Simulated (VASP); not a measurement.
Here is a VASP 6.6.1 calculation.

File INCAR:

```
PREC = Accurate
ENCUT = 500
EDIFF = 1E-6
ISMEAR = 0
SIGMA = 0.1
LREAL = F
LASPH = T
NELM = 120
ALGO = Normal
ISIF = 2
LWAVE = F
LCHARG = F
GGA = PE
NBANDS = 20
GGA_COMPAT = F
```

KPOINTS

```
Automatic mesh
0
Gamma
  4 4 4
```

POSCAR

```
As3Pt
1.0
    0.0000000000      3.2910216981      3.2910216981
    3.2910216981      0.0000000000      3.2910216981
    3.2910216981      3.2910216981      0.0000000000
As Pt
3 1
Direct
    0.5000000000      0.5000000000      0.5000000000
    0.2500000000      0.2500000000      0.2500000000
    0.7500000000      0.7500000000      0.7500000000
    0.0000000000      0.0000000000      0.0000000000
```

Potentials or basis: VASP PAW PBE potentials, release 64 (As, Pt).

Launch:

```sh
$ cat potpaw_PBE.64/As/POTCAR potpaw_PBE.64/Pt/POTCAR > POTCAR
$ mpirun -np 1 vasp_std > vasp.out
```

Problem. Predict the pressure.

Solution. 0.0 GPa.

Problem. Estimate the band gap on the k mesh.

Solution. Zero (an odd number of electrons rules out a gap without spin polarisation).

Caveat: the k points lie up to 0.41 Å⁻¹ apart, too coarse for converged energies and pressures of a metal; spin-orbit coupling is left out, which moves the levels of the heavy elements; an odd number of electrons without spin polarisation forces a metal; a magnetic or distorted state may lie lower.

Timing: the PBE single point behind this (4 atoms in its input) needed 30 s on one MPI rank of Intel Xeon 8481C. The host was shared, so the time is rough.
